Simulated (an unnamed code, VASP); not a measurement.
**Two plane-wave programs on BeV**

The input INCAR:

```
ALGO = Fast
EDIFF = 1E-6
EDIFFG = -0.01
ENCUT = 600
GGA = PE
IBRION = 2
ISIF = 3
ISMEAR = 0
LASPH = T
LCHARG = F
LREAL = F
LWAVE = F
NELM = 60
NSW = 100
PREC = Accurate
SIGMA = 0.1
```

The input KPOINTS:

```
k-points
0
Gamma
  22 22 22
```

File POSCAR:

```
BeV
1.0
    0.0000000000      2.2659783300      2.2659783300
    2.2659783300      0.0000000000      2.2659783300
    2.2659783300      2.2659783300      0.0000000000
Be V
1 1
Direct
    0.0000000000      0.0000000000      0.0000000000
    0.5000000000      0.5000000000      0.5000000000
```

Input for the unnamed code:

```yaml
crystal:
  lattice:
    - [0.0, 2.26597833, 2.26597833]
    - [2.26597833, 0.0, 2.26597833]
    - [2.26597833, 2.26597833, 0.0]
  atoms:
    - { symbol: Be, position: [0.0, 0.0, 0.0] }
    - { symbol: V, position: [0.5, 0.5, 0.5] }
basis:
  ecutwfc: 420
kpoints:
  mp_grid: { grid: [22, 22, 22] }
hamiltonian:
  xc: pbe
scf:
  occupations: { method: gaussian, width: 0.1 }
output:
  forces: true
  stress: true
  eigenvalues: true
  write_density: true
  write_potential: true
  elf: true
  volumetric_format: npy
relax:
  adjacent_minimum: "off"
  f_tol: 0.01
  max_steps: 80
  cell: { stress_tol: 0.05 }
```

Alike in both runs: task relaxation of cell and atoms; functional PBE; k mesh 22 × 22 × 22; occupations gaussian, width 0.1 eV; no spin polarisation.

|  | VASP | unnamed code |
| --- | --- | --- |
| version | VASP 6.6.1 | unnamed code |
| potentials or method | VASP PAW PBE potentials, release 64 (Be, V_sv) | scalar-relativistic, plane waves, PAW |
| plane-wave cutoff (eV) | 600 | 420 |
| valence electrons in the cell | 15 | 15 |

```tsv
	VASP	unnamed code	unnamed code less VASP
gap on the k mesh at the Fermi level, each at its own relaxed structure (eV)	none	none	-
relaxed volume (Å³/atom)	11.66	11.64	-0.023
relaxed length of the cell vector where the two differ most in proportion (Å)	3.207	3.205	-0.0021
```

A gap of «none» marks a metal or a gap that the smearing closes.

Cost of the runs:

|  | unnamed code | VASP |
| --- | --- | --- |
| wall time | 18 s | not given |
| run on | 1 thread | 1 core |
| processor | Arm Neoverse V2 | Intel Xeon 8259CL |
| launch command | `dft run input.yaml --threads 1 --pin off --max-ram 2560MiB --backend cpu --events-out ev --progress --plain --runs-dir out` | `mpirun -np 1 vasp_std > vasp.out` |

Each run was timed once on a host shared with other jobs, which can slow it. The unnamed code's time covers its whole relaxation, of 3 steps. The unnamed code was a development build. These times show the scale of the cost.
